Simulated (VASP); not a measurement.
# SiO: single point with PBE-based screened hybrid with 15 % exact exchange

SiO:

```
Si O
1.0
     2.80697    0.00000    0.00000
     0.00000    2.80697    0.00000
     0.00000    0.00000    2.80697
Si O
1 1
Direct
  0.00000 0.00000 0.00000
  0.50000 0.50000 0.50000
```

```
Program                            : VASP 6.6.1
Task                               : single point
Functional                         : PBE-based screened hybrid with 15 % exact exchange
Potentials or basis                : VASP PAW PBE potentials, release 64 (Si, O)
Cutoff                             : 520 eV
k mesh                             : 5 × 5 × 5
Occupations                        : fermi-dirac, width 0.05 eV
Spin                               : no spin polarisation
Dipole correction                  : no
Grid for exact exchange (PRECFOCK) : Normal
Share of exact exchange            : 0.15
Further INCAR settings             : ALGO = Normal; EDIFF = 1e-07; NBANDS = 12
Screening parameter                : 0.20787 1/Å
```

```yaml
Pressure: -0.2 GPa
Band_gap_on_the_k_mesh: 0.67 eV (least direct gap 2.12 eV)
```

Levels at points of the mesh, in eV from the valence-band top:
```csv
k point,band 2,band 3,band 4,band 5,band 6,band 7,band 8,band 9
"(0.00, 0.00, 0.00)",-7.14,-3.28,-3.28,-3.28,6.83,6.83,9.23,9.23
```

Run time: 58 s on 1 thread of Intel Xeon 8481C, with other jobs on the host, peak memory 0.23 GiB.

Caveat: the k points lie up to 0.45 Å⁻¹ apart; the PAW data sets were made with another functional, which shifts forces and pressure a little; an odd mesh through Γ misses points on the zone boundary, where band edges can lie.
